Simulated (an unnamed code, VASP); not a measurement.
# One calculation of Nb, two programs

Contents of INCAR:

```
ALGO     = Normal         # electronic algorithm
EDIFF    = 1E-8           # SCF threshold, eV
ENCUT    = 520            # plane-wave cutoff, eV
GGA      = PE             # functional
ISIF     = 2              # what is computed and relaxed
ISMEAR   = -1             # smearing method
LASPH    = True           # aspherical terms in the spheres
LCHARG   = False          # write CHGCAR
LEFG     = True         
LREAL    = False          # projectors in reciprocal space
LWAVE    = False          # write WAVECAR
NBANDS   = 20             # bands
NELM     = 100            # most SCF steps
PREC     = Accurate       # precision mode
SIGMA    = 0.08           # smearing width, eV
```

The input KPOINTS:

```
k-points
0
Gamma
  11 11 11
```

The input POSCAR:

```
Nb
1.0
    0.0000000000      2.9562596058      2.9562596058
    2.9562596058      0.0000000000      2.9562596058
    2.9562596058      2.9562596058      0.0000000000
Nb
2
Direct
    0.0000000000      0.0000000000      0.0000000000
    0.2500000000      0.2500000000      0.2500000000
```

Input for the unnamed code:

```yaml
crystal:
  lattice:
    - [0.0, 2.9562596058, 2.9562596058]
    - [2.9562596058, 0.0, 2.9562596058]
    - [2.9562596058, 2.9562596058, 0.0]
  atoms:
    - { symbol: Nb, position: [0.0, 0.0, 0.0] }
    - { symbol: Nb, position: [0.25, 0.25, 0.25] }
kpoints:
  mp_grid: { grid: [11, 11, 11] }
  band_path:
    path:
      - [0.0, 0.0, 0.0]
      - [0.5, 0.0, 0.5]
      - [0.625, 0.25, 0.625]
      - [0.375, 0.375, 0.75]
      - [0.0, 0.0, 0.0]
      - [0.5, 0.5, 0.5]
      - [0.5, 0.25, 0.75]
      - [0.5, 0.0, 0.5]
    npoints: 8
scf:
  occupations: { method: fermi_dirac, width: 0.08 }
hamiltonian:
  xc: pbe
  pseudopotentials: { kind: all_electron, datasets: crystal }
output:
  forces: true
  stress: true
  eigenvalues: true
  efg: { contact_densities: true }
```

Alike in both runs: task electric field gradients; functional PBE; k mesh 11 × 11 × 11; occupations fermi-dirac, width 0.08 eV; no spin polarisation.

|  | VASP | unnamed code |
| --- | --- | --- |
| version | VASP 6.6.1 | unnamed code |
| potentials or method | VASP PAW PBE potentials, release 64 (Nb_sv), cutoff 520 eV | all-electron PAW with datasets made for the crystal, scalar-relativistic |

|  | VASP | unnamed code | unnamed code less VASP |
| --- | --- | --- | --- |
| pressure (GPa) | 0.0 | 0.0 | +0.02 |

The unnamed code ran all-electron here, and VASP with PAW potentials.
